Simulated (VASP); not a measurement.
Crystal: In.

```
In
1.0
     3.38528    0.00000    0.00000
    -1.69264    2.93174    0.00000
     0.00000    0.00000   11.03642
In
4
Cartesian
  0.0000 0.0000 0.0000
  0.0000 1.9545 2.7591
  0.0000 0.0000 5.5182
  1.6926 0.9772 8.2773
```

This cell differs from its parent crystal: Tl replaced by In, lengths x 0.988, strained.

Base run:

| Property | Result |
| --- | --- |
| Program | VASP 6.6.1 |
| Functional | PBEsol |
| Potentials or basis | VASP PAW PBE potentials, release 64 (In_d) |
| Cutoff | 500 eV |
| k mesh | 15 × 15 × 4 |
| Occupations | gaussian, width 0.1 eV |
| Spin | no spin polarisation |

Its results: band gap on the k mesh zero (bands 26 and 27 overlap by 4.57 eV); pressure -2.6 GPa.

Task: The run is repeated on the same cell with these changes: k mesh from 15 × 15 × 4 to 6 × 6 × 2. What comes out?

Result: Band gap on the k mesh zero (bands 26 and 27 overlap by 4.59 eV); pressure -3.0 GPa.

Caveats: the PAW data sets were made with another functional, which shifts forces and pressure a little; spin-orbit coupling is left out, which moves the levels of the heavy elements.

Run times: of two timed runs behind this (PBEsol single point; inputs of 4 atoms), the shorter needed 47 s of wall time and the longer 4.1 min, on one MPI rank of AMD EPYC (Zen 3). Launch command: `mpirun -np 1 vasp_std > vasp.out`. The hosts were shared, so the times are rough.
